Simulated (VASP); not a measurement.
Set up this calculation in VASP 6.6.1, as the native input.

| Quantity | Value |
| --- | --- |
| Task | single point |
| Functional | PBE |
| Potentials or basis | VASP PAW PBE potentials, release 64 (S) |
| Cutoff | 520 eV |
| k mesh | 32 × 32 × 32 |
| Occupations | fermi-dirac, width 0.0612256 eV |
| Spin | no spin polarisation |
| Dipole correction | no |
| Further INCAR settings | ALGO = Normal; EDIFF = 1e-06; NBANDS = 13 |

The structure of S lies in POSCAR:

```
S
1.0
    0.0000000000      2.8570912102      2.8570912102
    2.8570912102      0.0000000000      2.8570912102
    2.8570912102      2.8570912102      0.0000000000
S
2
Direct
    0.0000000000      0.0000000000      0.0000000000
    0.2500000000      0.2500000000      0.2500000000
```

This isn't the form of S at room conditions, which is orthorhombic, of S8 rings.

These files were run (other wordings do the same):

INCAR

```
SYSTEM = S
ALGO = Normal
EDIFF = 1E-6
ENCUT = 520
GGA = PE
ISIF = 2
ISMEAR = -1
LASPH = .True.
LCHARG = .True.
LELF = .True.
LREAL = .False.
LVHAR = .True.
LWAVE = .False.
NBANDS = 13
NELM = 60
PREC = Accurate
SIGMA = 0.06122561905347299
```

KPOINTS

```
k-points
0
Gamma
  32 32 32
  0 0 0
```

Potentials or basis: VASP PAW PBE potentials, release 64 (S).

Launch:

```sh
$ cat potpaw_PBE.64/S/POTCAR > POTCAR
$ mpirun -np 1 vasp_std > vasp.out
```

It gave:

| Property | Result |
| --- | --- |
| Pressure | 1.8 GPa |
| Band gap on the k mesh | zero (bands 6 and 7 overlap by 1.26 eV) |

It took 11 min on 1 thread of Intel Xeon 8259CL (shared host), peak memory 0.49 GiB.
